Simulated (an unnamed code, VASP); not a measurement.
Two plane-wave programs on LiOs

The input POSCAR:

```
LiOs
1.0
    2.8704658865      0.0000000000      0.0000000000
    0.0000000000      2.8704658865      0.0000000000
    0.0000000000      0.0000000000      2.8704658865
Li Os
1 1
Direct
    0.0000000000      0.0000000000      0.0000000000
    0.5000000000      0.5000000000      0.5000000000
```

Contents of INCAR.step1:

```
SYSTEM = LiOs
ALGO     = Normal         ! electronic algorithm
EDIFF    = 1E-4           ! SCF threshold, eV
ENCUT    = 600            ! plane-wave cutoff, eV
GGA      = PE             ! functional
ISMEAR   = 0              ! smearing method
LASPH    = .True.         ! aspherical terms in the spheres
LCHARG   = .False.        ! write CHGCAR
LREAL    = .False.        ! projectors in reciprocal space
LWAVE    = .True.         ! write WAVECAR
NELM     = 100            ! most SCF steps
PREC     = Accurate       ! precision mode
SIGMA    = 0.1            ! smearing width, eV
```

Contents of INCAR.step2:

```
SYSTEM = LiOs
ALGO     = Normal         ! electronic algorithm
EDIFF    = 1E-6           ! SCF threshold, eV
EDIFFG   = -0.01          ! ionic threshold
ENCUT    = 600            ! plane-wave cutoff, eV
IBRION   = 2              ! ionic algorithm
ISIF     = 3              ! what is computed and relaxed
ISMEAR   = 0              ! smearing method
ISTART   = 1            
LASPH    = .True.         ! aspherical terms in the spheres
LCHARG   = .False.        ! write CHGCAR
LMIXTAU  = .True.       
LREAL    = .False.        ! projectors in reciprocal space
LWAVE    = .False.        ! write WAVECAR
METAGGA  = R2SCAN         ! meta-GGA
NELM     = 100            ! most SCF steps
NSW      = 100            ! ionic steps
PREC     = Accurate       ! precision mode
SIGMA    = 0.1            ! smearing width, eV
```

File KPOINTS:

```
k-points
0
Gamma
  20 20 20
  0 0 0
```

Input for the unnamed code:

```yaml
crystal:
  lattice:
    - [2.8704658865, 0.0, 0.0]
    - [0.0, 2.8704658865, 0.0]
    - [0.0, 0.0, 2.8704658865]
  atoms:
    - { symbol: Li, position: [0.0, 0.0, 0.0] }
    - { symbol: Os, position: [0.5, 0.5, 0.5] }
basis:
  ecutwfc: 500
kpoints:
  mp_grid: { grid: [20, 20, 20] }
hamiltonian:
  xc: r2scan
scf:
  occupations: { method: gaussian, width: 0.1 }
output:
  forces: true
  stress: true
  eigenvalues: true
relax:
  adjacent_minimum: "off"
  f_tol: 0.01
  max_steps: 80
  cell: { stress_tol: 0.05 }
```

Alike in both runs: task relaxation of cell and atoms; functional r2SCAN; k mesh 20 × 20 × 20; occupations gaussian, width 0.1 eV; no spin polarisation.

```csv
,VASP,unnamed code
version,VASP 6.6.1,unnamed code
potentials or method,"VASP PAW PBE potentials, release 64 (Li_sv, Os)","scalar-relativistic, plane waves, PAW"
plane-wave cutoff (eV),600,500
valence electrons in the cell,11,19
```

```tsv
	VASP	unnamed code	unnamed code less VASP
gap on the k mesh at the Fermi level, each at its own relaxed structure (eV)	none	none	-
relaxed volume (Å³/atom)	11.83	11.73	-0.097
relaxed length of the cell vector where the two differ most in proportion (Å)	2.870	2.863	-0.0079
```

VASP's potentials were made for PBE, not for r2SCAN. A gap of «none» marks a metal or a gap that the smearing closes. VASP's potentials hold 11 valence electrons a cell and the unnamed code's 19, so a difference there can come from the potentials and not from the codes.

Spin-orbit coupling is off throughout. Noted on VASP's run: the cutoff is under 1.25 times that of the potentials, so the pressure is a little rough; the relaxation stopped at its first step, so nothing moved.

Cost of the runs:

|  | unnamed code | VASP |
| --- | --- | --- |
| wall time | 43 s | not given |
| run on | 1 thread | 1 core |
| processor | Arm Neoverse V2 | Intel Xeon 6975P-C (Granite Rapids) |
| launch command | `dft run input.yaml --threads 1 --pin off --max-ram 2560MiB --backend cpu --events-out ev --progress --plain --runs-dir out` | `mpirun -np 1 vasp_std > vasp.out` |

Each run was timed once on a host shared with other jobs, which can slow it. The unnamed code's time covers its whole relaxation, of 4 steps. The unnamed code was a development build. These times show the scale of the cost.
